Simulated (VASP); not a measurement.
# Na (Im-3m) in VASP: further runs, part 2 of 2

VASP 6.6.1. Earlier steps stand in the parts before.

**4. Single point, PBEsol**

Input file INCAR:

```
SYSTEM = Na
PREC     = Accurate       ! precision mode
ENCUT    = 520            ! plane-wave cutoff, eV
EDIFF    = 1E-7           ! SCF threshold, eV
ISMEAR   = 0              ! smearing method
SIGMA    = 0.1            ! smearing width, eV
LREAL    = .FALSE.        ! projectors in reciprocal space
LASPH    = .TRUE.         ! aspherical terms in the spheres
NELM     = 60             ! most SCF steps
ALGO     = Fast           ! electronic algorithm
ISIF     = 2              ! what is computed and relaxed
LWAVE    = .FALSE.        ! write WAVECAR
LCHARG   = .FALSE.        ! write CHGCAR
GGA      = PS             ! functional
NBANDS   = 10             ! bands
```

Input file KPOINTS:

```
regular mesh
0
G
  14 14 14
  0 0 0
```

Input file POSCAR:

```
Na
1.0
   -2.0842858562      2.0842858562      2.0842858562
    2.0842858562     -2.0842858562      2.0842858562
    2.0842858562      2.0842858562     -2.0842858562
Na
1
Direct
    0.0000000000      0.0000000000      0.0000000000
```

Potentials or basis: VASP PAW PBE potentials, release 64 (Na_pv).

The run is started by

```console
cat potpaw_PBE.64/Na_pv/POTCAR > POTCAR
mpirun -np 1 vasp_std > vasp.out
```

OUTCAR:

```text
SYSTEM = Na
   PREC = Accurate
   ENCUT = 520
   EDIFF = 1E-7
   ISMEAR = 0
   LREAL = .FALSE.
   LASPH = .TRUE.
   NELM = 60
   ISIF = 2
   GGA = PS

 ion  position               nearest neighbor table
   1  0.000  0.000  0.000-

  LATTYP: Found a body centered cubic cell.
 ALAT       =     4.1685717124

  Lattice vectors:

 A1 = (  -2.0842858562,   2.0842858562,   2.0842858562)
 A2 = (   2.0842858562,  -2.0842858562,   2.0842858562)
 A3 = (   2.0842858562,   2.0842858562,  -2.0842858562)

Analysis of symmetry for initial positions (statically):
=====================================================================
 Subroutine PRICEL returns:
 Original cell was already a primitive cell.

 Routine SETGRP: Setting up the symmetry group for a
 body centered cubic supercell.

 Subroutine GETGRP returns: Found 48 space group operations
 (whereof 48 operations were pure point group operations)
 out of a pool of 48 trial point group operations.

The static configuration has the point symmetry O_h .

Analysis of symmetry for dynamics (positions and initial velocities):
=====================================================================
 Subroutine PRICEL returns:
 Original cell was already a primitive cell.

 Routine SETGRP: Setting up the symmetry group for a
 body centered cubic supercell.

 Subroutine GETGRP returns: Found 48 space group operations
 (whereof 48 operations were pure point group operations)
 out of a pool of 48 trial point group operations.

The dynamic configuration has the point symmetry O_h .

 Subroutine INISYM returns: Found 48 space group operations
 (whereof 48 operations are pure point group operations),
 and found     1 'primitive' translations

----------------------------------------------------------------------------------------

                                     Primitive cell

  volume of cell :      36.2186

  direct lattice vectors                    reciprocal lattice vectors
    -2.084285856  2.084285856  2.084285856     0.000000000  0.239890320  0.239890320
     2.084285856 -2.084285856  2.084285856     0.239890320  0.000000000  0.239890320
     2.084285856  2.084285856 -2.084285856     0.239890320  0.239890320  0.000000000

  length of vectors
     3.610089000  3.610089000  3.610089000     0.339256143  0.339256143  0.339256143

  position of ions in fractional coordinates (direct lattice)
     0.000000000  0.000000000  0.000000000

  ion indices of the primitive-cell ions
   primitive index   ion index
                 1           1

----------------------------------------------------------------------------------------

 KPOINTS: regular mesh

Automatic generation of k-mesh.
 Grid dimensions read from file:
 generate k-points for:   14   14   14

 Generating k-lattice:

  Cartesian coordinates                     Fractional coordinates (reciprocal lattice)
     0.000000000  0.017135023  0.017135023     0.071428571  0.000000000  0.000000000
     0.017135023  0.000000000  0.017135023     0.000000000  0.071428571  0.000000000
     0.017135023  0.017135023  0.000000000     0.000000000  0.000000000  0.071428571

  Length of vectors
     0.024232582  0.024232582  0.024232582

  Shift w.r.t. Gamma in fractional coordinates (k-lattice)
     0.000000000  0.000000000  0.000000000

 Subroutine IBZKPT returns following result:
 ===========================================

 Found    104 irreducible k-points:

 Following reciprocal coordinates:
            Coordinates               Weight
  0.000000  0.000000  0.000000      1.000000
  0.071429  0.000000  0.000000     12.000000
  0.142857  0.000000  0.000000     12.000000
  0.214286  0.000000  0.000000     12.000000
  0.285714  0.000000  0.000000     12.000000
  0.357143  0.000000  0.000000     12.000000
[... 16 lines left out ...]
  0.285714  0.285714  0.000000     24.000000
  0.357143  0.285714  0.000000     24.000000
 [... further k-points ...]
   k-points           NKPTS =    104   k-points in BZ     NKDIM =    104   number of bands    NBANDS=     10
   number of dos      NEDOS =    301   number of ions     NIONS =      1
   total plane-waves  NPLWV =  21952
   dimension x,y,z NGX =    28 NGY =   28 NGZ =   28
   dimension x,y,z NGXF=    56 NGYF=   56 NGZF=   56
   ions per type =               1
   NGX,Y,Z   is equivalent  to a cutoff of  12.89, 12.89, 12.89 a.u.
   NGXF,Y,Z  is equivalent  to a cutoff of  25.79, 25.79, 25.79 a.u.
 SYSTEM =  Na
   PREC   = accura    normal or accurate (medium, high low for compatibility)
   ISTART =      0    job   : 0-new  1-cont  2-samecut
   ICHARG =      2    charge: 1-file 2-atom 10-const
   ISPIN  =      1    spin polarized calculation?
   LNONCOLLINEAR =      F non collinear calculations
   LSORBIT =      F    spin-orbit coupling
   LASPH  =      T    aspherical Exc in radial PAW
   ENCUT  =  520.0 eV  38.22 Ry    6.18 a.u.   6.71  6.71  6.71*2*pi/ulx,y,z
   NELM   =     60;   NELMIN=  2; NELMDL= -5     # of ELM steps
   EDIFF  = 0.1E-06   stopping-criterion for ELM
   LREAL  =      F    real-space projection
   EDIFFG = 0.1E-05   stopping-criterion for IOM
   NSW    =      0    number of steps for IOM
   IBRION =     -1    ionic relax: 0-MD 1-quasi-New 2-CG
   NFREE  =      0    steps in history (QN), initial steepest desc. (CG)
   ISIF   =      2    stress and relaxation
   ISYM   =      2    0-nonsym 1-usesym 2-fastsym
   POTIM  = 0.5000    time-step for ionic-motion
   TEBEG  =    0.0;   TEEND  =   0.0 temperature during run
   PSTRESS=    0.0 pullay stress
   NELECT =       7.0000    total number of electrons
   NUPDOWN=      -1.0000    fix difference up-down
   EMIN   =  10.00;   EMAX   =-10.00  energy-range for DOS
   EFERMI =   0.00;   METHOD = LEGACY
   ISMEAR =     0;   SIGMA  =   0.10  broadening in eV -4-tet -1-fermi 0-gaus
   EFERMI_NEDOS =   21; number of points for ismear=-14 and -15
   IALGO  =     68    algorithm
   IMIX   =      4    mixing-type and parameters
     AMIX     =   0.40;   BMIX     =  1.00
     AMIX_MAG =   1.60;   BMIX_MAG =  1.00
  volume/ion in A,a.u.               =      36.22       244.42
  Fermi-wavevector in a.u.,A,eV,Ry     =   0.946521  1.788665 12.189486  0.895902
  Thomas-Fermi vector in A             =   2.074527
   LORBIT       =      0    0 simple, 1 ext, 2 COOP (PROOUT), +10 PAW based schemes
   GGA     = PS    functional components
   LHFCALC =     F    Hartree Fock is set to
   AEXX    =    0.0000 exact exchange contribution
   IVDW    =     0    specifies the selected vdW correction
   LEPSILON=     F    determine dielectric tensor
   LRPA    =     F    only Hartree local field effects (RPA)
 non-spin polarized calculation
 RMM-DIIS sequential band-by-band and
 Gauss-broadening in eV      SIGMA  =   0.10
  energy-cutoff  :      520.00
  volume of cell :       36.22
 maximum number of plane-waves:       989
   NGX = 13   NGY = 13   NGZ = 13

 number of electron       6.9999994 magnetization

 Free energy of the ion-electron system (eV)
  ---------------------------------------------------
  ext. energy  EPLUGINS =         0.00000000
  ---------------------------------------------------
  free energy    TOTEN  =        -1.40042795 eV

  energy without entropy =       -1.39741416  energy(sigma->0) =       -1.39892106

 E-fermi :   0.3459     XC(G=0):  -6.5627

 val. band max:        0.3188998076   @ k =  -0.3571   0.4286   0.1429
 cond. band min:       0.4002509040   @ k =   0.3571   0.0714   0.0714
 fundamental gap:      0.0813510963
 Fermi energy:         0.3459038872

 k-point     1 :       0.0000    0.0000    0.0000
  band No.  band energies     occupation
      1     -24.3957      2.00000
      2     -24.3957      2.00000
      3     -24.3957      2.00000
      4      -2.9550      2.00000
      5      12.2562      0.00000
      6      12.2562      0.00000
      7      12.2562      0.00000
      8      13.2747      0.00000
      9      13.2750      0.00000
     10      13.8272      0.00000
[... 287 lines left out ...]
 k-point    24 :       0.3571    0.2857    0.0000
  band No.  band energies     occupation
      1     -24.4256      2.00000
      2     -24.4195      2.00000
      3     -24.4005      2.00000
      4       2.0950      0.00000
      5       2.5254      0.00000
      6       3.8387      0.00000
      7       8.5136      0.00000
      8      12.7907      0.00000
      9      13.6968      0.00000
     10      14.8694      0.00000

 [... further k-points ...]

------------------------ aborting loop because EDIFF is reached ----------------------------------------

  FORCE on cell =-STRESS in cart. coord.  units (eV):
  Direction    XX          YY          ZZ          XY          YZ          ZX
  --------------------------------------------------------------------------------------
  -------------------------------------------------------------------------------------
  Total        0.0145622      0.0145622      0.0145622     -0.0000000     -0.0000000     -0.0000000
  in kB        0.6441768      0.6441768      0.6441768     -0.0000000     -0.0000000     -0.0000000
  external PRESSURE =       0.6441768 kB  Pullay stress =       0.0000000 kB

 VOLUME and BASIS-vectors are now :
 -----------------------------------------------------------------------------
  energy-cutoff  :      520.00
  volume of cell :       36.22
      direct lattice vectors                 reciprocal lattice vectors
    -2.084285856  2.084285856  2.084285856     0.000000000  0.239890320  0.239890320
     2.084285856 -2.084285856  2.084285856     0.239890320  0.000000000  0.239890320
     2.084285856  2.084285856 -2.084285856     0.239890320  0.239890320  0.000000000

 POSITION                                       TOTAL-FORCE (eV/Angst)
 -----------------------------------------------------------------------------------
      0.00000      0.00000      0.00000        -0.000000      0.000000     -0.000000
 -----------------------------------------------------------------------------------
    total drift:                               -0.000000     -0.000000     -0.000000

  FREE ENERGIE OF THE ION-ELECTRON SYSTEM (eV)
  ---------------------------------------------------
  free  energy   TOTEN  =        -1.4004279496 eV

  energy  without entropy=       -1.3974141606  energy(sigma->0) =       -1.39892106
```

Wall time 25 s (1 thread of Intel Xeon Platinum 8375C at 2.90GHz (Ice Lake), shared host); peak memory 0.16 GiB.

Results:

```
Free energy : -1.4004 eV
Pressure    : 0.1 GPa
```

Levels at points of the mesh, in eV from the Fermi level:
```
           k point  band 1  band 2  band 3  band 4  band 5  band 6
(0.00, 0.00, 0.00)  -24.74  -24.74  -24.74   -3.30   11.91   11.91
(0.50, 0.00, 0.00)  -24.78  -24.75  -24.74    0.78    1.28    8.32
(0.50, 0.50, 0.50)  -24.77  -24.77  -24.77    4.58    4.58    4.99
```

Caveat: the PAW data sets were made with another functional, which shifts forces and pressure a little.

**5. Relaxation of cell and atoms, PBEsol**

This run uses another cell than the first one, of 34.76 Å³/atom, 0.960 times its volume.

Input file INCAR:

```
SYSTEM = Na
PREC = Accurate
ENCUT = 600
EDIFF = 1E-6
ISMEAR = 0
SIGMA = 0.1
LREAL = .FALSE.
LASPH = .TRUE.
NELM = 80
ALGO = Normal
ISIF = 3
LWAVE = .FALSE.
LCHARG = .FALSE.
GGA = PS
IBRION = 2
NSW = 80
EDIFFG = -0.01
```

Input file KPOINTS:

```
Automatic mesh
0
G
  14 14 14
  0 0 0
```

Input file POSCAR:

```
Na
1.0
   -2.0558323980      2.0558323980      2.0558323980
    2.0558323980     -2.0558323980      2.0558323980
    2.0558323980      2.0558323980     -2.0558323980
Na
1
Direct
    0.0000000000      0.0000000000      0.0000000000
```

The run is started by

```console
cat potpaw_PBE.64/Na_pv/POTCAR > POTCAR
mpirun -np 1 vasp_std > vasp.out
```

Run time: 32 s. Hardware: 1 thread of Intel Xeon Platinum 8375C at 2.90GHz (Ice Lake), shared host; peak memory 0.16 GiB.

It converged, with:

| Property | Result |
| --- | --- |
| Free energy | -1.4004 eV |
| Relaxed volume | 36.18 Å³/atom |
| Relaxed cell | a = 3.609 Å, b = 3.609 Å, c = 3.609 Å, α = 109.47°, β = 109.47°, γ = 109.47° |
| Space group after relaxing (to 0.05 Å) | Im-3m (No. 229) |
| Energy gained by relaxing | 1.6 meV/atom |
| Ionic steps | 5 |
| Pressure after relaxing | 0.0 GPa |

The path:
```csv
step,energy change (eV),largest force (eV/Å),pressure (GPa),volume (Å³)
1,0.0000,0.0000,0.33,34.76
2,-0.0007,0.0000,0.20,35.12
3,-0.0009,0.0000,0.21,35.27
4,-0.0013,0.0000,0.11,35.57
5,-0.0016,0.0000,0.04,36.18
```

Final structure:
```
CELL_PARAMETERS angstrom
-2.08346 2.08346 2.08346
2.08346 -2.08346 2.08346
2.08346 2.08346 -2.08346
ATOMIC_POSITIONS crystal
Na 0.00000 0.00000 0.00000
```

Levels at points of the mesh, in eV from the Fermi level:
```csv
k point,band 1,band 2,band 3,band 4,band 5,band 6,band 7
"(0.00, 0.00, 0.00)",-24.74,-24.74,-24.74,-3.30,11.92,11.92,11.92
"(0.50, 0.00, 0.00)",-24.78,-24.75,-24.74,0.78,1.28,8.33,9.35
"(0.50, 0.50, 0.50)",-24.77,-24.77,-24.77,4.58,4.58,5.00,5.00
```

Caveat: the PAW data sets were made with another functional, which shifts forces and pressure a little.
